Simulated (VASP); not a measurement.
Input of a VASP 6.6.1 run:

Contents of INCAR:

```
SYSTEM = AgAs2
ALGO = Normal ; EDIFF = 1E-6
ENCUT = 500 ; GGA = PE
GGA_COMPAT = .FALSE. ; ISIF = 2
ISMEAR = 0 ; LASPH = .TRUE.
LCHARG = .TRUE. ; LELF = .TRUE.
LREAL = .FALSE. ; LVHAR = .TRUE.
LWAVE = .FALSE. ; NBANDS = 18
NELM = 120 ; PREC = Accurate
SIGMA = 0.1
```

File KPOINTS:

```
k-points
0
G
  6 6 4
  0 0 0
```

The input POSCAR:

```
AgAs2
1.0
    3.9433024715      0.0000000000      0.0000000000
   -1.9716512357      3.4150001151      0.0000000000
    0.0000000000      0.0000000000      4.2577186154
Ag As
1 2
Direct
    0.0000000000      0.0000000000      0.0000000000
    0.3333333333      0.6666666667      0.5000000000
    0.6666666667      0.3333333333      0.5000000000
```

Potentials or basis: VASP PAW PBE potentials, release 64 (Ag, As).

Launch:

```bash
$ cat potpaw_PBE.64/Ag/POTCAR potpaw_PBE.64/As/POTCAR > POTCAR
$ mpirun -np 1 vasp_std > vasp.out
```

Task: What does it give for the band gap on the k mesh?

Result: Zero (an odd number of electrons rules out a gap without spin polarisation).

Task: Predict the pressure.

Result: 25.8 GPa.

Stress tensor (GPa, compression positive):
```
37.69  0.00  0.00
 0.00 37.69  0.00
 0.00  0.00  1.87
```

Caveat: the k points lie up to 0.37 Å⁻¹ apart, too coarse for converged energies and pressures of a metal; an odd number of electrons without spin polarisation forces a metal; a magnetic or distorted state may lie lower.

Cost: the PBE single point behind this (3 atoms in its input) took 26 s of wall time on one MPI rank of Intel Xeon (Emerald Rapids). The host was shared with other jobs, which can slow a run.
